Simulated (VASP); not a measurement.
Wanted: the native input for a VASP 6.6.1 run.

| Item | Value |
| --- | --- |
| Task | single point |
| Functional | PBE |
| Potentials or basis | VASP PAW PBE potentials, release 64 (Mo_sv) |
| Cutoff | 500 eV |
| k mesh | 17 × 17 × 17 |
| Occupations | methfessel-paxton, width 0.1 eV |
| Spin | no spin polarisation |
| Dipole correction | no |
| Further INCAR settings | ALGO = Normal; EDIFF = 1e-06; NBANDS = 13 |

The structure of Mo lies in POSCAR:

```
Mo
1.0
   -1.5806560834      1.5806560834      1.5806560834
    1.5806560834     -1.5806560834      1.5806560834
    1.5806560834      1.5806560834     -1.5806560834
Mo
1
Direct
    0.0000000000      0.0000000000      0.0000000000
```

The input as run:

INCAR

```
SYSTEM = Mo
PREC = Accurate
ENCUT = 500
EDIFF = 1E-6
ISMEAR = 1
SIGMA = 0.1
LREAL = .FALSE.
LASPH = .TRUE.
NELM = 120
ALGO = Normal
ISIF = 2
LWAVE = .FALSE.
LCHARG = .FALSE.
GGA = PE
NBANDS = 13
GGA_COMPAT = .FALSE.
```

KPOINTS

```
Automatic mesh
0
G
  17 17 17
  0 0 0
```

Potentials or basis: VASP PAW PBE potentials, release 64 (Mo_sv).

The run is started by

```console
$ cat potpaw_PBE.64/Mo_sv/POTCAR > POTCAR
$ mpirun -np 1 vasp_std > vasp.out
```

Results of the run:

The pressure is 0.5 GPa and the band gap on the k mesh is zero (bands 7 and 8 overlap by 5.04 eV).

Run time: 17 s on 1 thread of Intel Xeon 8259CL (shared host), peak memory 0.14 GiB.
